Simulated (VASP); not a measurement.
A run of VASP 6.6.1 is set up as follows.

File INCAR:

```
PREC = Accurate
ENCUT = 520
EDIFF = 1E-7
ISMEAR = 0
SIGMA = 0.05
LREAL = False
LASPH = True
NELM = 100
ALGO = Normal
ISIF = 2
LWAVE = False
LCHARG = False
GGA = PE
NBANDS = 41
```

The input KPOINTS:

```
regular mesh
0
Gamma
  2 4 4
```

Contents of POSCAR:

```
CaB6
1.0
    8.2940071454      0.0000000000      0.0000000000
    0.0000000000      4.1470035727      0.0000000000
    0.0000000000      0.0000000000      4.1470035727
Ca B
2 12
Direct
    0.0035161532     -0.0059428451      0.0086271930
    0.5017127339      0.0138249218      0.0150448387
    0.0972585369      0.4882308309      0.4677162597
    0.3963613658      0.4981097710      0.4955611839
    0.2610505347      0.4831085782      0.1951302876
    0.2480146163      0.4932305854      0.7845469489
    0.2503979034      0.2040273140      0.4996728273
    0.2539803696      0.7923612658      0.4939356729
    0.6018696286      0.5028266707      0.4974001020
    0.8977503720      0.4870302050      0.4828703339
    0.7440027350      0.5093624741      0.1865395065
    0.7445463805      0.5188254513      0.7869310799
    0.7421513982      0.1992648392      0.4964613519
    0.7503322448      0.8071357888      0.4919643700
```

Potentials or basis: VASP PAW PBE potentials, release 64 (Ca_sv, B).

Launch:

```sh
$ cat potpaw_PBE.64/Ca_sv/POTCAR potpaw_PBE.64/B/POTCAR > POTCAR
$ mpirun -np 1 vasp_std > vasp.out
```

Estimate the pressure.

0.7 GPa.

What does it give for the largest force?

1.956 eV/Å.

Predict the band gap on the k mesh.

0.07 eV.

Forces on the atoms (eV/Å):
```
Ca   0.028 -0.029 -0.161
Ca  -0.115 -0.096 -0.156
B    1.076  0.485  0.822
B    1.701  0.060  0.110
B   -1.364  0.783 -1.163
B   -0.006  0.171  1.051
B   -0.040 -1.761 -0.365
B   -0.888  0.541 -0.084
B   -1.441  0.006 -0.484
B   -0.642  0.412 -0.056
B    0.283 -0.038  0.767
B    0.779 -0.731  0.266
B    0.751  1.231 -0.307
B   -0.121 -1.035 -0.240
```

Caveat: the atoms stand as in a frame of molecular dynamics; forces of over 1 eV/Å act on the atoms, so gaps and moduli don't describe the material at rest. A k mesh can miss the band edges.

Time and hardware: the PBE single point behind this (14 atoms in its input) needed 2.4 min of wall time on one MPI rank of Intel Xeon 8481C. The host was shared, so the time is rough.
